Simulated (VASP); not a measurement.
# MnO (Fm-3m) in VASP: settings compared

Aim: see how the results for MnO move with the level of theory and the settings. Levels: r2SCAN, RPBE+D4, PBE. Tasks: relaxation of cell and atoms, single point.

Program: VASP 6.6.1. These are calculated values, not measurements. Logs are shortened: lines on timing, memory, paths and dates and some standing lists are left out, and cuts for length are marked.

**1. The cell of the first run**

It takes space group Fm-3m (No. 225, cubic). The conventional cell has a = 4.448 Å, b = 4.448 Å, c = 4.448 Å, α = 90.00°, β = 90.00°, γ = 90.00°. Mn (site symmetry m-3m) has 6 O at 2.22 Å within 2.9 Å. Within 2.9 Å of O (site symmetry m-3m) lie 6 Mn at 2.22 Å.

**2. Relaxation of cell and atoms, r2SCAN, collinear spin, ferromagnetic start**

Input file POSCAR:

```
MnO
1.0
    0.0000000000      2.2239077028      2.2239077028
    2.2239077028      0.0000000000      2.2239077028
    2.2239077028      2.2239077028      0.0000000000
Mn O
1 1
Direct
    0.0000000000      0.0000000000      0.0000000000
    0.5000000000      0.5000000000      0.5000000000
```

Input file INCAR.step1:

```
SYSTEM = MnO
PREC     = Accurate       ! precision mode
ENCUT    = 660            ! plane-wave cutoff, eV
ISMEAR   = -1             ! smearing method
SIGMA    = 0.05           ! smearing width, eV
LREAL    = .FALSE.        ! projectors in reciprocal space
LASPH    = .TRUE.         ! aspherical terms in the spheres
NELM     = 200            ! most SCF steps
ISPIN    = 2              ! spin polarisation
MAGMOM   = 4 0            ! initial moments
LMAXMIX  = 4              ! l up to which the mixer works
GGA      = PE             ! functional
ALGO     = Normal         ! electronic algorithm
EDIFF    = 1E-5           ! SCF threshold, eV
LWAVE    = .TRUE.         ! write WAVECAR
LCHARG   = .FALSE.        ! write CHGCAR
GGA_COMPAT= .FALSE.      
IBRION   = 2              ! ionic algorithm
ISIF     = 3              ! what is computed and relaxed
EDIFFG   = -0.005         ! ionic threshold
NELMIN   = 4            
NSW      = 100            ! ionic steps
```

Input file INCAR.step2:

```
SYSTEM = MnO
PREC     = Accurate       ! precision mode
ENCUT    = 660            ! plane-wave cutoff, eV
EDIFF    = 1E-7           ! SCF threshold, eV
ISMEAR   = -1             ! smearing method
SIGMA    = 0.05           ! smearing width, eV
LREAL    = .FALSE.        ! projectors in reciprocal space
LASPH    = .TRUE.         ! aspherical terms in the spheres
NELM     = 200            ! most SCF steps
ALGO     = Normal         ! electronic algorithm
ISIF     = 3              ! what is computed and relaxed
LWAVE    = .FALSE.        ! write WAVECAR
LCHARG   = .FALSE.        ! write CHGCAR
ISPIN    = 2              ! spin polarisation
MAGMOM   = 4 0            ! initial moments
LORBIT   = 11             ! projections on sites
LMAXMIX  = 4              ! l up to which the mixer works
METAGGA  = R2SCAN         ! meta-GGA
LMIXTAU  = .TRUE.       
IBRION   = 2              ! ionic algorithm
NSW      = 80             ! ionic steps
EDIFFG   = -0.01          ! ionic threshold
ISTART   = 1            
GGA_COMPAT= .FALSE.      
NELMIN   = 4
```

Input file KPOINTS:

```
regular mesh
0
G
  7 7 7
  0 0 0
```

Potentials or basis: VASP PAW PBE potentials, release 64 (Mn_pv, O).

Run with:

```
cat potpaw_PBE.64/Mn_pv/POTCAR potpaw_PBE.64/O/POTCAR > POTCAR
cp INCAR.step1 INCAR
mpirun -np 1 vasp_std > vasp.out
cp INCAR.step2 INCAR
mpirun -np 1 vasp_std > vasp.out
```

OUTCAR:

```text
SYSTEM = MnO
   PREC = Accurate
   ENCUT = 660
   EDIFF = 1E-7
   ISMEAR = -1
   LREAL = .FALSE.
   LASPH = .TRUE.
   NELM = 200
   ISIF = 3
   ISPIN = 2
   LORBIT = 11
   METAGGA = R2SCAN
   IBRION = 2
   NSW = 80
   EDIFFG = -0.01
   ISTART = 1
   NELMIN = 4

 ion  position               nearest neighbor table
   1  0.000  0.000  0.000-   2 2.22   2 2.22   2 2.22   2 2.22   2 2.22   2 2.22
   2  0.500  0.500  0.500-   1 2.22   1 2.22   1 2.22   1 2.22   1 2.22   1 2.22

  LATTYP: Found a face centered cubic cell.
 ALAT       =     4.4478154056

  Lattice vectors:

 A1 = (   0.0000000000,   2.2239077028,   2.2239077028)
 A2 = (   2.2239077028,   0.0000000000,   2.2239077028)
 A3 = (   2.2239077028,   2.2239077028,   0.0000000000)

Analysis of symmetry for initial positions (statically):
=====================================================================
 Subroutine PRICEL returns:
 Original cell was already a primitive cell.

 Routine SETGRP: Setting up the symmetry group for a
 face centered cubic supercell.

 Subroutine GETGRP returns: Found 48 space group operations
 (whereof 48 operations were pure point group operations)
 out of a pool of 48 trial point group operations.

The static configuration has the point symmetry O_h .

Analysis of symmetry for dynamics (positions and initial velocities):
=====================================================================
 Subroutine PRICEL returns:
 Original cell was already a primitive cell.

 Routine SETGRP: Setting up the symmetry group for a
 face centered cubic supercell.

 Subroutine GETGRP returns: Found 48 space group operations
 (whereof 48 operations were pure point group operations)
 out of a pool of 48 trial point group operations.

The dynamic configuration has the point symmetry O_h .

Analysis of structural, dynamic, and magnetic symmetry:
=====================================================================
 Subroutine PRICEL returns:
 Original cell was already a primitive cell.

 Routine SETGRP: Setting up the symmetry group for a
 face centered cubic supercell.

 Subroutine GETGRP returns: Found 48 space group operations
 (whereof 48 operations were pure point group operations)
 out of a pool of 48 trial point group operations.

The overall configuration has the point symmetry O_h .

 Subroutine INISYM returns: Found 48 space group operations
 (whereof 48 operations are pure point group operations),
 and found     1 'primitive' translations

----------------------------------------------------------------------------------------

                                     Primitive cell

  volume of cell :      21.9979

  direct lattice vectors                    reciprocal lattice vectors
     0.000000000  2.223907703  2.223907703    -0.224829474  0.224829474  0.224829474
     2.223907703  0.000000000  2.223907703     0.224829474 -0.224829474  0.224829474
     2.223907703  2.223907703  0.000000000     0.224829474  0.224829474 -0.224829474

  length of vectors
     3.145080435  3.145080435  3.145080435     0.389416073  0.389416073  0.389416073

  position of ions in fractional coordinates (direct lattice)
     0.000000000  0.000000000  0.000000000
     0.500000000  0.500000000  0.500000000

  ion indices of the primitive-cell ions
   primitive index   ion index
                 1           1
                 2           2

----------------------------------------------------------------------------------------

 KPOINTS: regular mesh

Automatic generation of k-mesh.
 Grid dimensions read from file:
 generate k-points for:    7    7    7

 Generating k-lattice:

  Cartesian coordinates                     Fractional coordinates (reciprocal lattice)
    -0.032118496  0.032118496  0.032118496     0.142857143  0.000000000  0.000000000
     0.032118496 -0.032118496  0.032118496     0.000000000  0.142857143  0.000000000
     0.032118496  0.032118496 -0.032118496     0.000000000  0.000000000  0.142857143

  Length of vectors
     0.055630868  0.055630868  0.055630868

  Shift w.r.t. Gamma in fractional coordinates (k-lattice)
     0.000000000  0.000000000  0.000000000

 Subroutine IBZKPT returns following result:
 ===========================================

 Found     20 irreducible k-points:

 Following reciprocal coordinates:
            Coordinates               Weight
  0.000000  0.000000  0.000000      1.000000
  0.142857  0.000000  0.000000      8.000000
  0.285714  0.000000  0.000000      8.000000
  0.428571  0.000000  0.000000      8.000000
  0.142857  0.142857  0.000000      6.000000
  0.285714  0.142857  0.000000     24.000000
[... 12 lines left out ...]
 -0.428571  0.428571  0.142857     24.000000
 -0.285714  0.428571  0.142857     24.000000
   k-points           NKPTS =     20   k-points in BZ     NKDIM =     20   number of bands    NBANDS=     15
   number of dos      NEDOS =    301   number of ions     NIONS =      2
   total plane-waves  NPLWV =  21952
   dimension x,y,z NGX =    28 NGY =   28 NGZ =   28
   dimension x,y,z NGXF=    56 NGYF=   56 NGZF=   56
   ions per type =               1   1
   NGX,Y,Z   is equivalent  to a cutoff of  14.80, 14.80, 14.80 a.u.
   NGXF,Y,Z  is equivalent  to a cutoff of  29.60, 29.60, 29.60 a.u.
 SYSTEM =  MnO
   PREC   = accura    normal or accurate (medium, high low for compatibility)
   ISTART =      1    job   : 0-new  1-cont  2-samecut
   ICHARG =      0    charge: 1-file 2-atom 10-const
   ISPIN  =      2    spin polarized calculation?
   LNONCOLLINEAR =      F non collinear calculations
   LSORBIT =      F    spin-orbit coupling
   LASPH  =      T    aspherical Exc in radial PAW
   ENCUT  =  660.0 eV  48.51 Ry    6.96 a.u.   6.59  6.59  6.59*2*pi/ulx,y,z
   NELM   =    200;   NELMIN=  4; NELMDL=  0     # of ELM steps
   EDIFF  = 0.1E-06   stopping-criterion for ELM
   LREAL  =      F    real-space projection
   EDIFFG = -.1E-01   stopping-criterion for IOM
   NSW    =     80    number of steps for IOM
   IBRION =      2    ionic relax: 0-MD 1-quasi-New 2-CG
   NFREE  =      1    steps in history (QN), initial steepest desc. (CG)
   ISIF   =      3    stress and relaxation
   ISYM   =      2    0-nonsym 1-usesym 2-fastsym
   POTIM  = 0.5000    time-step for ionic-motion
   TEBEG  =    0.0;   TEEND  =   0.0 temperature during run
   PSTRESS=    0.0 pullay stress
   NELECT =      19.0000    total number of electrons
   NUPDOWN=      -1.0000    fix difference up-down
   EMIN   =  10.00;   EMAX   =-10.00  energy-range for DOS
   EFERMI =   0.00;   METHOD = LEGACY
   ISMEAR =    -1;   SIGMA  =   0.05  broadening in eV -4-tet -1-fermi 0-gaus
   EFERMI_NEDOS =   21; number of points for ismear=-14 and -15
   IALGO  =     38    algorithm
   IMIX   =      4    mixing-type and parameters
     AMIX     =   0.40;   BMIX     =  1.00
     AMIX_MAG =   1.60;   BMIX_MAG =  1.00
  volume/ion in A,a.u.               =      11.00        74.22
  Fermi-wavevector in a.u.,A,eV,Ry     =   1.559071  2.946217 33.071721  2.430703
  Thomas-Fermi vector in A             =   2.662483
   LORBIT       =     11    0 simple, 1 ext, 2 COOP (PROOUT), +10 PAW based schemes
   METAGGA = R2SCAN    functional components
   LHFCALC =     F    Hartree Fock is set to
   AEXX    =    0.0000 exact exchange contribution
   IVDW    =     0    specifies the selected vdW correction
   LEPSILON=     F    determine dielectric tensor
   LRPA    =     F    only Hartree local field effects (RPA)
 conjugate gradient relaxation of ions
 spin polarized calculation
  energy-cutoff  :      660.00
  volume of cell :       22.00
 maximum number of plane-waves:       869
   NGX = 13   NGY = 13   NGZ = 13

 number of electron      18.9999997 magnetization       4.9990883

 Free energy of the ion-electron system (eV)
  ---------------------------------------------------
  ext. energy  EPLUGINS =         0.00000000
  ---------------------------------------------------
  free energy    TOTEN  =       -24.49245126 eV

  energy without entropy =      -24.49149938  energy(sigma->0) =      -24.49197532

 E-fermi :   7.3638     XC(G=0): -12.5252

 val. band max:        7.2025422638   @ k =   0.0000   0.0000   0.0000
 cond. band min:       7.5448313955   @ k =   0.4286   0.4286   0.0000
 fundamental gap:      0.3422891318
 Fermi energy:         7.3637970371

 spin component 1

 k-point     1 :       0.0000    0.0000    0.0000
  band No.  band energies     occupation
      1     -45.2703      1.00000
      2     -45.2703      1.00000
      3     -45.2703      1.00000
      4     -13.9273      1.00000
      5       3.4825      1.00000
      6       3.4825      1.00000
      7       3.4825      1.00000
      8       3.7480      1.00000
      9       3.7480      1.00000
     10       3.7480      1.00000
     11       4.2385      1.00000
     12       4.2385      1.00000
     13       7.2025      0.96177
     14      22.0139      0.00000
     15      24.3265      0.00000
[... 325 lines left out ...]
 k-point    20 :      -0.2857    0.4286    0.1429
  band No.  band energies     occupation
      1     -45.3103      1.00000
      2     -45.3076      1.00000
      3     -45.2897      1.00000
      4     -12.9566      1.00000
      5       0.5171      1.00000
      6       0.6782      1.00000
      7       1.2242      1.00000
      8       4.3210      1.00000
      9       4.6324      1.00000
     10       4.9215      1.00000
     11       5.1485      1.00000
     12       6.2081      1.00000
     13      14.8942      0.00000
     14      15.7980      0.00000
     15      16.0863      0.00000
 Fermi energy:         7.3637970371

 spin component 2

 k-point     1 :       0.0000    0.0000    0.0000
  band No.  band energies     occupation
      1     -38.8921      1.00000
      2     -38.8921      1.00000
      3     -38.8921      1.00000
      4     -13.4018      1.00000
      5       4.0495      1.00000
      6       4.0495      1.00000
      7       4.0495      1.00000
      8       8.9752      0.00000
      9       9.2071      0.00000
     10       9.2071      0.00000
     11       9.2071      0.00000
     12       9.8956      0.00000
     13       9.8956      0.00000
     14      22.9192      0.00000
     15      26.1323      0.00000
[... 325 lines left out ...]
 k-point    20 :      -0.2857    0.4286    0.1429
  band No.  band energies     occupation
      1     -38.9470      1.00000
      2     -38.9439      1.00000
      3     -38.9185      1.00000
      4     -12.3850      1.00000
      5       1.5059      1.00000
      6       1.5225      1.00000
      7       2.4390      1.00000
      8       9.4271      0.00000
      9      10.1212      0.00000
     10      10.8099      0.00000
     11      10.9744      0.00000
     12      11.5627      0.00000
     13      17.4420      0.00000
     14      17.7901      0.00000
     15      17.8739      0.00000

------------------------ aborting loop because EDIFF is reached ----------------------------------------

  FORCE on cell =-STRESS in cart. coord.  units (eV):
  Direction    XX          YY          ZZ          XY          YZ          ZX
  --------------------------------------------------------------------------------------
  -------------------------------------------------------------------------------------
  Total        0.0114365      0.0114365      0.0114365      0.0000000      0.0000000      0.0000000
  in kB        0.8329592      0.8329592      0.8329592      0.0000000      0.0000000      0.0000000
  external PRESSURE =       0.8329592 kB  Pullay stress =       0.0000000 kB

 VOLUME and BASIS-vectors are now :
 -----------------------------------------------------------------------------
  energy-cutoff  :      660.00
  volume of cell :       22.00
      direct lattice vectors                 reciprocal lattice vectors
     0.000000000  2.223907703  2.223907703    -0.224829474  0.224829474  0.224829474
     2.223907703  0.000000000  2.223907703     0.224829474 -0.224829474  0.224829474
     2.223907703  2.223907703  0.000000000     0.224829474  0.224829474 -0.224829474

 POSITION                                       TOTAL-FORCE (eV/Angst)
 -----------------------------------------------------------------------------------
      0.00000      0.00000      0.00000         0.000000     -0.000000      0.000000
      2.22391      2.22391      2.22391        -0.000000      0.000000     -0.000000
 -----------------------------------------------------------------------------------
    total drift:                                0.000000      0.000000      0.000000

  FREE ENERGIE OF THE ION-ELECTRON SYSTEM (eV)
  ---------------------------------------------------
  free  energy   TOTEN  =       -24.4924512604 eV

  energy  without entropy=      -24.4914993772  energy(sigma->0) =      -24.49197532

 reached required accuracy - stopping structural energy minimisation

 total charge

# of ion       s       p       d       tot
------------------------------------------
    1        0.208   6.171   4.961  11.340
    2        1.555   3.472   0.000   5.028
--------------------------------------------------
tot          1.763   9.643   4.961  16.367

 magnetization (x)

# of ion       s       p       d       tot
------------------------------------------
    1        0.029   0.022   4.492   4.543
    2        0.032   0.200   0.000   0.232
--------------------------------------------------
tot          0.061   0.222   4.492   4.776
```

Wall time 5.3 min (1 thread of Intel Xeon 8259CL, shared host); peak memory 0.19 GiB.

What came out:

| Item | Value |
| --- | --- |
| Free energy | -24.4925 eV |
| Pressure after relaxing | 0.1 GPa |
| Net moment | 5.00 μB per cell |
| Site moments | Mn +4.54; O +0.23 μB |
| Valence electrons inside the program's atomic spheres | Mn 11.34; O 5.03 |

Final structure:
```
Mn O
1.0
     0.00000    2.22391    2.22391
     2.22391    0.00000    2.22391
     2.22391    2.22391    0.00000
Mn O
1 1
Cartesian
  0.0000 0.0000 0.0000
  2.2239 2.2239 2.2239
```

Levels at points of the mesh, in eV from the Fermi level:
Spin up:
```csv
k point,band 9,band 10,band 11,band 12,band 13,band 14,band 15
"(0.00, 0.00, 0.00)",-3.62,-3.62,-3.13,-3.13,-0.16,14.65,16.96
```
Spin down:
```tsv
k point	band 5	band 6	band 7	band 8	band 9	band 10
(0.00, 0.00, 0.00)	-3.31	-3.31	-3.31	1.61	1.84	1.84
```

Caveat: the relaxation stopped at its first step, so nothing moved; the PAW data sets were made with another functional, which shifts forces and pressure a little; a cell with one magnetic atom can't hold antiferromagnetic order, which such compounds often take; semilocal functionals often make such compounds metallic where correlation or magnetic order opens a gap, which also shifts bond lengths.

**3. Single point, RPBE+D4, collinear spin, ferromagnetic start**

This run uses another cell than the first one, of 10.56 Å³/atom, 0.960 times its volume.

Input file INCAR:

```
PREC = Accurate
ENCUT = 600
EDIFF = 1E-6
ISMEAR = -1
SIGMA = 0.05
LREAL = F
LASPH = T
NELM = 200
ALGO = Normal
ISIF = 2
LWAVE = F
LCHARG = T
ISPIN = 2
MAGMOM = 4 0
LORBIT = 11
LMAXMIX = 4
GGA = RP
IVDW = 13
LELF = T
LVHAR = T
NBANDS = 22
GGA_COMPAT = F
```

Input file KPOINTS:

```
Automatic mesh
0
Gamma
  10 10 10
```

Input file POSCAR:

```
MnO
1.0
    0.0000000000      2.1938512115      2.1938512115
    2.1938512115      0.0000000000      2.1938512115
    2.1938512115      2.1938512115      0.0000000000
Mn O
1 1
Direct
    0.0000000000      0.0000000000      0.0000000000
    0.5000000000      0.5000000000      0.5000000000
```

Potentials or basis: VASP PAW PBE potentials, release 64 (Mn_sv, O).

Run with:

```
cat potpaw_PBE.64/Mn_sv/POTCAR potpaw_PBE.64/O/POTCAR > POTCAR
mpirun -np 1 vasp_std > vasp.out
```

Run time: 38 s. Hardware: 1 thread of Intel Xeon 6975P-C (Granite Rapids), shared host; peak memory 0.19 GiB.

The run converged. Its results:

```yaml
Free_energy: -17.1035 eV
Pressure: 2.3 GPa
Net_moment: 4.76 μB per cell
Site_moments: Mn +4.15; O +0.20 μB
Valence_electrons_inside_the_program's_atomic_spheres: Mn 12.84; O 5.01
Dispersion_energy_per_atom: -0.689 eV
```

Levels at points of the mesh, in eV from the Fermi level:
Spin up:
```csv
k point,band 11,band 12,band 13,band 14,band 15,band 16
"(0.00, 0.00, 0.00)",-3.36,-2.79,-2.79,-0.42,14.02,16.49
"(0.50, 0.00, 0.00)",-1.94,0.24,0.24,3.49,8.04,12.09
"(0.50, 0.50, 0.00)",-2.10,-2.10,-1.93,5.27,7.99,10.50
```
Spin down:
```
           k point  band 6  band 7  band 8  band 9  band 10  band 11
(0.00, 0.00, 0.00)   -3.61   -3.61   -3.61    0.72     0.72     0.72
(0.50, 0.00, 0.00)   -7.73   -5.16   -5.16    1.98     2.03     2.03
(0.50, 0.50, 0.00)   -6.77   -4.61   -4.61   -0.96     2.00     2.27
```

Caveat: the PAW data sets were made with another functional, which shifts forces and pressure a little; a cell with one magnetic atom can't hold antiferromagnetic order, which such compounds often take; semilocal functionals often make such compounds metallic where correlation or magnetic order opens a gap, which also shifts bond lengths; pairwise dispersion overbinds metals, which lowers pressure and volume. With open d or f shells a metallic result of RPBE can be an artefact of self-interaction; +U or a hybrid may open a gap.

(Continued in part 2 of 3.)
